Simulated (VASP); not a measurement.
# B16As15 (a cell with a defect) in VASP: single point with PBE

Aim: the single point of B16As15 (a cell with a defect) with PBE.

Program: VASP 6.6.1. These are calculated values, not measurements. Logs are shortened: lines on timing, memory, paths and dates and some standing lists are left out, and cuts for length are marked.

## Step 1: The cell of the first run

The cell holds a defect, 31 atoms: a = 8.330 Å, b = 8.330 Å, c = 8.330 Å, α = 109.47°, β = 109.47°, γ = 109.47°.

## Step 2: Single point, PBE, collinear spin

INCAR reads:

```
  PREC = Accurate
  ENCUT = 420
  EDIFF = 1E-6
  ISMEAR = -1
  SIGMA = 0.01
  LREAL = Auto
  LASPH = True
  NELM = 200
  ALGO = Normal
  ISIF = 2
  LWAVE = False
  LCHARG = False
  ISPIN = 2
  MAGMOM = 0.07 0 0 0.01 0.01 0.18 0.02 0.01 0.01 0 0.07 0.02 0 0.01 -0.01 0 0.02 0 0 0 0 0 0 0 0.01 0 0.01 0 0 0 0
  LORBIT = 11
  NUPDOWN = 1.0
  GGA = PE
  NBANDS = 86
  GGA_COMPAT = False
```

KPOINTS reads:

```
regular mesh
0
Gamma
  1 1 1
```

POSCAR reads:

```
B16As15
1.0
   -4.8093418000      4.8093418000     -4.8093418000
    4.8093418000      4.8093418000      4.8093418000
    4.8093418000     -4.8093418000     -4.8093418000
B As
16 15
Direct
   -0.0058096307     -0.0052744224      0.7294875569
    0.0034309269      0.2472568076      0.5102987274
    0.0056237425      0.4949626371      0.2662004601
   -0.0461364588      0.6094616731     -0.0423676479
    0.2595424804      0.0061859816      0.4957977826
    0.2850356779      0.2893197360      0.2775549245
    0.2741422953      0.4976621749      0.0048269599
    0.2252637773      0.7539599286      0.7538791483
    0.4945973064     -0.0004334273      0.2528643317
    0.5113695600      0.2417046965     -0.0141417480
    0.5020619454      0.5279243201      0.7514227831
    0.5088698416      0.7773909935      0.5150247379
    0.7409742639     -0.0321447313     -0.0024133240
    0.8203868978      0.3399913269      0.8173751552
    0.7357887310      0.4878567791      0.4437560458
    0.7599527445      0.7496113086      0.2437621506
   -0.1868570664     -0.2454370159     -0.1376444070
    0.0165302246      0.2588925994      0.7702551938
   -0.0100050073      0.4935137902      0.5150155890
    0.0051056883      0.7351714948      0.2504296950
    0.2439195526      0.0032047005      0.7420042385
    0.2552399166      0.2541694999      0.4963758242
    0.2633541247      0.5156009082      0.2591747586
    0.2416855670      0.7323633142      0.0004634730
    0.5272929447      0.0431367760      0.5255657853
    0.4878688389      0.2364753946      0.2280707102
    0.5198111517      0.4982235823     -0.0069597881
    0.4693703617      0.7578112872      0.7452691343
    0.7484681168     -0.0008351455      0.2556585810
    0.7731764875      0.2419189670      0.0101573151
    0.7438751806      0.7484647899      0.4988884342
```

Potentials or basis: VASP PAW PBE potentials, release 64 (B, As).

The run is started by

```bash
$ cat potpaw_PBE.64/B/POTCAR potpaw_PBE.64/As/POTCAR > POTCAR
$ mpirun -np 1 vasp_gam > vasp.out
```

OUTCAR:

```text
PREC = Accurate
   ENCUT = 420
   EDIFF = 1E-6
   ISMEAR = -1
   LREAL = Auto
   LASPH = True
   NELM = 200
   ISIF = 2
   ISPIN = 2
   LORBIT = 11
   NUPDOWN = 1.0
   GGA = PE

 ion  position               nearest neighbor table
   1  0.994  0.995  0.729-  21 2.02  31 2.02  18 2.04
   2  0.003  0.247  0.510-  19 2.08  18 2.10  29 2.10  22 2.12
   3  0.006  0.495  0.266-  20 2.05  30 2.07  23 2.12  19 2.12
   4  0.954  0.609  0.958-  14 1.83  17 2.10  24 2.12  20 2.13
   5  0.260  0.006  0.496-  25 2.06  22 2.08  21 2.11  20 2.15
   6  0.285  0.289  0.278-  23 2.00  26 2.01  22 2.02
   7  0.274  0.498  0.005-  18 2.04  24 2.07  27 2.08  23 2.11
   8  0.225  0.754  0.754-  19 2.05  28 2.05  21 2.07  24 2.08
   9  0.495  1.000  0.253-  26 2.07  25 2.08  29 2.11  24 2.15
  10  0.511  0.242  0.986-  21 2.09  27 2.09  26 2.10  30 2.12
  11  0.502  0.528  0.751-  28 2.04  27 2.07  22 2.16  17 2.26
  12  0.509  0.777  0.515-  31 2.09  28 2.10  23 2.12  25 2.14
  13  0.741  0.968  0.998-  29 2.05  28 2.08  17 2.15  30 2.17
  14  0.820  0.340  0.817-   4 1.83  18 2.07  30 2.12  25 2.45
  15  0.736  0.488  0.444-  19 1.98  26 2.00  31 2.04
  16  0.760  0.750  0.244-  27 2.06  20 2.07  29 2.08  31 2.18
  17  0.813  0.755  0.862-   4 2.10  13 2.15  11 2.26  28 2.71  31 2.87
  18  0.017  0.259  0.770-   7 2.04   1 2.04  14 2.07   2 2.10
  19  0.990  0.494  0.515-  15 1.98   8 2.05   2 2.08   3 2.12
  20  0.005  0.735  0.250-   3 2.05  16 2.07   4 2.13   5 2.15
  21  0.244  0.003  0.742-   1 2.02   8 2.07  10 2.09   5 2.11
  22  0.255  0.254  0.496-   6 2.02   5 2.08   2 2.12  11 2.16
  23  0.263  0.516  0.259-   6 2.00   7 2.11   3 2.12  12 2.12
  24  0.242  0.732  0.000-   7 2.07   8 2.08   4 2.12   9 2.15
  25  0.527  0.043  0.526-   5 2.06   9 2.08  12 2.14  14 2.45
  26  0.488  0.236  0.228-  15 2.00   6 2.01   9 2.07  10 2.10
  27  0.520  0.498  0.993-  16 2.06  11 2.07   7 2.08  10 2.09
  28  0.469  0.758  0.745-  11 2.04   8 2.05  13 2.08  12 2.10  17 2.71
  29  0.748  0.999  0.256-  13 2.05  16 2.08   2 2.10   9 2.11
  30  0.773  0.242  0.010-   3 2.07  14 2.12  10 2.12  13 2.17
  31  0.744  0.748  0.499-   1 2.02  15 2.04  12 2.09  16 2.18  17 2.87

  LATTYP: Found a body centered cubic cell.
 ALAT       =     9.6186836000

  Lattice vectors:

 A1 = (  -4.8093418000,   4.8093418000,  -4.8093418000)
 A2 = (   4.8093418000,   4.8093418000,   4.8093418000)
 A3 = (   4.8093418000,  -4.8093418000,  -4.8093418000)

Analysis of symmetry for initial positions (statically):
=====================================================================
 Subroutine PRICEL returns:
 Original cell was already a primitive cell.

 Routine SETGRP: Setting up the symmetry group for a
 body centered cubic supercell.

 Subroutine GETGRP returns: Found  1 space group operations
 (whereof  1 operations were pure point group operations)
 out of a pool of 48 trial point group operations.

The static configuration has the point symmetry C_1 .

Analysis of symmetry for dynamics (positions and initial velocities):
=====================================================================
 Subroutine PRICEL returns:
 Original cell was already a primitive cell.

 Routine SETGRP: Setting up the symmetry group for a
 body centered cubic supercell.

 Subroutine GETGRP returns: Found  1 space group operations
 (whereof  1 operations were pure point group operations)
 out of a pool of 48 trial point group operations.

The dynamic configuration has the point symmetry C_1 .

Analysis of structural, dynamic, and magnetic symmetry:
=====================================================================
 Subroutine PRICEL returns:
 Original cell was already a primitive cell.

 Routine SETGRP: Setting up the symmetry group for a
 body centered cubic supercell.

 Subroutine GETGRP returns: Found  1 space group operations
 (whereof  1 operations were pure point group operations)
 out of a pool of 48 trial point group operations.

The overall configuration has the point symmetry C_1 .

 Subroutine INISYM returns: Found  1 space group operations
 (whereof  1 operations are pure point group operations),
 and found     1 'primitive' translations

----------------------------------------------------------------------------------------

                                     Primitive cell

  volume of cell :     444.9559

  direct lattice vectors                    reciprocal lattice vectors
    -4.809341800  4.809341800 -4.809341800     0.000000000  0.103964330 -0.103964330
[... 112 lines left out ...]
   ISTART =      0    job   : 0-new  1-cont  2-samecut
   ICHARG =      2    charge: 1-file 2-atom 10-const
   ISPIN  =      2    spin polarized calculation?
   LNONCOLLINEAR =      F non collinear calculations
   LSORBIT =      F    spin-orbit coupling
   LASPH  =      T    aspherical Exc in radial PAW
   ENCUT  =  420.0 eV  30.87 Ry    5.56 a.u.  13.92 13.92 13.92*2*pi/ulx,y,z
   NELM   =    200;   NELMIN=  2; NELMDL= -5     # of ELM steps
   EDIFF  = 0.1E-05   stopping-criterion for ELM
   LREAL  =      T    real-space projection
   EDIFFG = 0.1E-04   stopping-criterion for IOM
   NSW    =      0    number of steps for IOM
   IBRION =     -1    ionic relax: 0-MD 1-quasi-New 2-CG
   NFREE  =      0    steps in history (QN), initial steepest desc. (CG)
   ISIF   =      2    stress and relaxation
   ISYM   =      2    0-nonsym 1-usesym 2-fastsym
   POTIM  = 0.5000    time-step for ionic-motion
   TEBEG  =    0.0;   TEEND  =   0.0 temperature during run
   PSTRESS=    0.0 pullay stress
   NELECT =     123.0000    total number of electrons
   NUPDOWN=       1.0000    fix difference up-down
   EMIN   =  10.00;   EMAX   =-10.00  energy-range for DOS
   EFERMI =   0.00;   METHOD = LEGACY
   ISMEAR =    -1;   SIGMA  =   0.01  broadening in eV -4-tet -1-fermi 0-gaus
   EFERMI_NEDOS =   21; number of points for ismear=-14 and -15
   IALGO  =     38    algorithm
   IMIX   =      4    mixing-type and parameters
     AMIX     =   0.40;   BMIX     =  1.00
     AMIX_MAG =   1.60;   BMIX_MAG =  1.00
  volume/ion in A,a.u.               =      14.35        96.86
  Fermi-wavevector in a.u.,A,eV,Ry     =   1.066443  2.015285 15.473909  1.137300
  Thomas-Fermi vector in A             =   2.202027
   LORBIT       =     11    0 simple, 1 ext, 2 COOP (PROOUT), +10 PAW based schemes
   GGA     = PE    functional components
   LHFCALC =     F    Hartree Fock is set to
   AEXX    =    0.0000 exact exchange contribution
   IVDW    =     0    specifies the selected vdW correction
   LEPSILON=     F    determine dielectric tensor
   LRPA    =     F    only Hartree local field effects (RPA)
 spin polarized calculation
  energy-cutoff  :      420.00
  volume of cell :      444.96
 maximum number of plane-waves:      4343
 NGX is ok and might be reduce to    54
   NGX = 27   NGY = 27   NGZ = 27

 number of electron     122.9999999 magnetization       1.0000267

 Free energy of the ion-electron system (eV)
  ---------------------------------------------------
  ext. energy  EPLUGINS =         0.00000000
  ---------------------------------------------------
  free energy    TOTEN  =      -167.12758116 eV

  energy without entropy =     -167.12758116  energy(sigma->0) =     -167.12758116

 E-fermi :   5.5120     XC(G=0): -10.3039

 val. band max:        5.4566599814   @ k =   0.0000   0.0000   0.0000
 cond. band min:       5.8404083306   @ k =   0.0000   0.0000   0.0000
 fundamental gap:      0.3837483492
 Fermi energy:         5.7322981616

 spin component 1

 k-point     1 :       0.0000    0.0000    0.0000
  band No.  band energies     occupation
      1      -9.7160      1.00000
      2      -7.8939      1.00000
      3      -7.6298      1.00000
      4      -7.5275      1.00000
      5      -7.4863      1.00000
      6      -7.4752      1.00000
[... 65 lines left out ...]
     72       8.3852      0.00000
     73       8.4797      0.00000
 Fermi energy:         5.5120222752

 spin component 2

 k-point     1 :       0.0000    0.0000    0.0000
  band No.  band energies     occupation
      1      -9.6918      1.00000
      2      -7.8679      1.00000
      3      -7.6088      1.00000
      4      -7.5089      1.00000
      5      -7.4753      1.00000
      6      -7.4440      1.00000
[... 65 lines left out ...]
     72       8.4100      0.00000
     73       8.5429      0.00000
 [bands above 73 left out]

------------------------ aborting loop because EDIFF is reached ----------------------------------------

  FORCE on cell =-STRESS in cart. coord.  units (eV):
  Direction    XX          YY          ZZ          XY          YZ          ZX
  --------------------------------------------------------------------------------------
  -------------------------------------------------------------------------------------
  Total       -1.3980556     -6.7525715      9.3174730     -7.5716833      2.3848330      3.9470350
  in kB       -5.0340568    -24.3143605     33.5499443    -27.2637820      8.5872010     14.2123087
  external PRESSURE =       1.4005090 kB  Pullay stress =       0.0000000 kB

 VOLUME and BASIS-vectors are now :
 -----------------------------------------------------------------------------
  energy-cutoff  :      420.00
  volume of cell :      444.96
      direct lattice vectors                 reciprocal lattice vectors
    -4.809341800  4.809341800 -4.809341800     0.000000000  0.103964330 -0.103964330
     4.809341800  4.809341800  4.809341800     0.103964330  0.103964330  0.000000000
     4.809341800 -4.809341800 -4.809341800     0.103964330  0.000000000 -0.103964330

 POSITION                                       TOTAL-FORCE (eV/Angst)
 -----------------------------------------------------------------------------------
      3.51093      6.05702     -3.50578         0.014279     -0.024159     -0.011203
      3.62684     -1.24856     -1.28156        -0.011809      0.000864      0.000184
      3.63365      1.12724      1.07315         0.004092     -0.010019     -0.007587
      2.94923      2.91298     -6.26193        -0.031498     -0.029569     -0.004134
      1.16598     -1.10648     -3.60294        -0.004370     -0.011657      0.009976
      1.35546      1.42741     -1.31425        -0.002141     -0.012331      0.005276
[... 23 lines left out ...]
     -2.50615      4.83309     -2.60385        -0.024922     -0.000106     -0.002530
      2.42140      4.77785     -2.37725        -0.004590      0.009439      0.012390
 -----------------------------------------------------------------------------------
    total drift:                               -0.015331     -0.010251      0.009236

  FREE ENERGIE OF THE ION-ELECTRON SYSTEM (eV)
  ---------------------------------------------------
  free  energy   TOTEN  =      -167.1275811598 eV

  energy  without entropy=     -167.1275811598  energy(sigma->0) =     -167.12758116

 total charge

# of ion       s       p       d       tot
------------------------------------------
    1        0.679   1.070   0.000   1.749
    2        0.643   1.136   0.000   1.779
    3        0.672   1.132   0.000   1.804
    4        0.669   1.088   0.000   1.757
    5        0.650   1.134   0.000   1.785
    6        0.684   1.113   0.000   1.797
[... 23 lines left out ...]
   30        1.186   1.595   0.081   2.862
   31        1.179   1.611   0.103   2.893
--------------------------------------------------
tot         28.309  42.184   1.310  71.804

 magnetization (x)

# of ion       s       p       d       tot
------------------------------------------
    1        0.015   0.051   0.000   0.066
    2       -0.001  -0.002   0.000  -0.003
    3        0.000   0.002   0.000   0.002
    4        0.002   0.004   0.000   0.006
    5        0.001   0.010   0.000   0.011
    6        0.018   0.159   0.000   0.178
[... 23 lines left out ...]
   30       -0.000   0.001   0.001   0.002
   31        0.001  -0.004   0.002  -0.001
--------------------------------------------------
tot          0.090   0.342   0.037   0.470
```

Wall time 5.4 min (1 thread of Intel Xeon 8259CL, shared host); peak memory 0.53 GiB.

Results:

| Item | Value |
| --- | --- |
| Free energy | -167.1276 eV |
| Pressure | 0.1 GPa |
| Largest force | 0.048 eV/Å |
| Net moment | 1.00 μB per cell |
| Site moments | B +0.07, -0.00, +0.00, +0.01, +0.18, +0.02, -0.01 (each value once); As +0.03, +0.01, +0.00, -0.01, -0.00, +0.02 (each value once) μB |
| Valence electrons inside the program's atomic spheres | B 1.75, 1.78, 1.80, 1.76, 1.83, 1.85, 1.73, 1.70, 1.81 (each value once); As 2.80, 2.93, 2.88, 2.91, 2.90, 2.87, 2.84, 2.94, 2.89, 2.86 (each value once) |

Forces in eV/Å, atoms in the order of the input:
```
B    0.014 -0.024 -0.011
B   -0.012  0.001  0.000
B    0.004 -0.010 -0.008
B   -0.031 -0.030 -0.004
B   -0.004 -0.012  0.010
B   -0.002 -0.012  0.005
B    0.002  0.005 -0.012
B    0.019 -0.008  0.001
B   -0.010 -0.006  0.005
B   -0.006  0.000 -0.002
B   -0.032 -0.027 -0.003
B    0.005  0.008  0.008
B    0.009  0.032 -0.009
B    0.030  0.011  0.029
B    0.024 -0.009 -0.005
B    0.016 -0.002 -0.011
As  -0.017  0.036  0.006
As   0.004 -0.013  0.001
As  -0.003  0.003 -0.032
As   0.004  0.020 -0.002
As  -0.003  0.015 -0.003
As   0.010 -0.011 -0.003
As   0.013  0.010  0.017
As   0.018  0.004  0.004
As   0.016  0.027 -0.028
As  -0.034 -0.023  0.024
As  -0.013  0.006 -0.002
As  -0.003  0.008  0.015
As   0.012 -0.009  0.000
As  -0.025  0.000 -0.003
As  -0.005  0.009  0.012
```

Stress tensor (GPa, compression positive):
```
-0.50 -2.73  1.42
-2.73 -2.43  0.86
 1.42  0.86  3.35
```

Caveat: the k points lie up to 0.92 Å⁻¹ apart; the total moment is fixed, so each spin has its own Fermi level.
